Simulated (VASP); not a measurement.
Write the native input for VASP 6.6.1 that does the following.

- Task: single point
- Functional: PBE
- Potentials or basis: VASP PAW PBE potentials, release 64 (Rb_sv)
- Cutoff: 520 eV
- k mesh: 12 × 12 × 12
- Occupations: gaussian, width 0.15 eV
- Spin: no spin polarisation
- Dipole correction: no
- Further INCAR settings: ALGO = Fast; EDIFF = 1e-06; NBANDS = 10

The structure of Rb lies in POSCAR:

```
Rb
1.0
   -2.8060000000      2.8270450000      2.8270450000
    2.8060000000     -2.7849550000      2.7849550000
    2.8060000000      2.7849550000     -2.7849550000
Rb
1
Direct
    0.0000000000      0.0000000000      0.0000000000
```

This cell differs from its parent crystal: strain +0.0150 x Voigt [0, 0, 0, 1, 0, 0].

One way to write it, as run:

INCAR

```
SYSTEM = Rb
ALGO     = Fast           ! electronic algorithm
EDIFF    = 1E-6           ! SCF threshold, eV
ENCUT    = 520            ! plane-wave cutoff, eV
GGA      = PE             ! functional
ISIF     = 2              ! what is computed and relaxed
ISMEAR   = 0              ! smearing method
LASPH    = .TRUE.         ! aspherical terms in the spheres
LCHARG   = .FALSE.        ! write CHGCAR
LREAL    = .FALSE.        ! projectors in reciprocal space
LWAVE    = .FALSE.        ! write WAVECAR
NBANDS   = 10             ! bands
NELM     = 60             ! most SCF steps
PREC     = Accurate       ! precision mode
SIGMA    = 0.15           ! smearing width, eV
```

KPOINTS

```
k-points
0
G
  12 12 12
  0 0 0
```

Potentials or basis: VASP PAW PBE potentials, release 64 (Rb_sv).

The run is started by

```sh
$ cat potpaw_PBE.64/Rb_sv/POTCAR > POTCAR
$ mpirun -np 1 vasp_std > vasp.out
```

It gave:

```json
{
  "Pressure": "0.1 GPa",
  "Band gap on the k mesh": "zero (an odd number of electrons rules out a gap without spin polarisation)"
}
```

Caveat: the cell differs from its parent crystal (strain +0.0150 x Voigt [0, 0, 0, 1, 0, 0]).

It took 110 s on 1 thread of AMD EPYC 9R45 96-Core Processor (Zen 5) (shared host), peak memory 0.34 GiB.
